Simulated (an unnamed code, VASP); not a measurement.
Two plane-wave programs on Hg3Pt

INCAR

```
SYSTEM = Hg3Pt
PREC     = Accurate       ! precision mode
ENCUT    = 520            ! plane-wave cutoff, eV
EDIFF    = 1E-7           ! SCF threshold, eV
ISMEAR   = 0              ! smearing method
SIGMA    = 0.1            ! smearing width, eV
LREAL    = .FALSE.        ! projectors in reciprocal space
LASPH    = .TRUE.         ! aspherical terms in the spheres
NELM     = 100            ! most SCF steps
ALGO     = Normal         ! electronic algorithm
ISIF     = 2              ! what is computed and relaxed
LWAVE    = .FALSE.        ! write WAVECAR
LCHARG   = .TRUE.         ! write CHGCAR
GGA      = PE             ! functional
LELF     = .TRUE.         ! ELF
LVHAR    = .TRUE.       
NBANDS   = 31             ! bands
```

The input KPOINTS:

```
Automatic mesh
0
G
  14 14 14
  0 0 0
```

File POSCAR:

```
Hg3Pt
1.0
   -2.0105908867      2.0105908867      4.5001805608
    2.0105908867     -2.0105908867      4.5001805608
    2.0105908867      2.0105908867     -4.5001805608
Hg Pt
3 1
Direct
    0.7500000000      0.2500000000      0.5000000000
    0.2500000000      0.7500000000      0.5000000000
    0.5000000000      0.5000000000      0.0000000000
    0.0000000000      0.0000000000      0.0000000000
```

Input for the unnamed code:

```yaml
crystal:
  lattice:
    - [-2.0105908867, 2.0105908867, 4.5001805608]
    - [2.0105908867, -2.0105908867, 4.5001805608]
    - [2.0105908867, 2.0105908867, -4.5001805608]
  atoms:
    - { symbol: Hg, position: [0.75, 0.25, 0.5] }
    - { symbol: Hg, position: [0.25, 0.75, 0.5] }
    - { symbol: Hg, position: [0.5, 0.5, 0.0] }
    - { symbol: Pt, position: [0.0, 0.0, 0.0] }
basis:
  ecutwfc: 420
kpoints:
  mp_grid: { grid: [14, 14, 14] }
hamiltonian:
  xc: pbe
scf:
  occupations: { method: gaussian, width: 0.1 }
output:
  forces: true
  stress: true
  eigenvalues: true
  populations: true
```

Alike in both runs: task single point; functional PBE; k mesh 14 × 14 × 14; occupations gaussian, width 0.1 eV; no spin polarisation.

|  | VASP | unnamed code |
| --- | --- | --- |
| version | VASP 6.6.1 | unnamed code |
| potentials or method | VASP PAW PBE potentials, release 64 (Hg, Pt) | scalar-relativistic, plane waves, PAW |
| plane-wave cutoff (eV) | 520 | 420 |
| valence electrons in the cell | 46 | 78 |

```tsv
	VASP	unnamed code	unnamed code less VASP
gap on the k mesh at the Fermi level (eV)	none	none	-
pressure (GPa)	14.5	13.4	-1.09
traceless stress, the component that is largest in VASP (GPa)	-2.28	-2.12	+0.161
```

A gap of «none» marks a metal or a gap that the smearing closes. VASP's potentials hold 46 valence electrons a cell and the unnamed code's 78, so a difference there can come from the potentials and not from the codes.

Spin-orbit coupling is off throughout.

Time and hardware:

|  | unnamed code | VASP |
| --- | --- | --- |
| wall time | 59 s | not given |
| run on | 1 thread | 1 core |
| processor | not recorded | Intel Xeon 6975P-C (Granite Rapids) |
| launch command | `dft run input.yaml --threads 1 --pin off --max-ram 1331MiB --backend cpu --events-out ev --progress --plain --runs-dir out` | `mpirun -np 1 vasp_std > vasp.out` |

Each run was timed once on a host shared with other jobs, which can slow it. A time includes anything else that the run computed. The unnamed code was a development build.
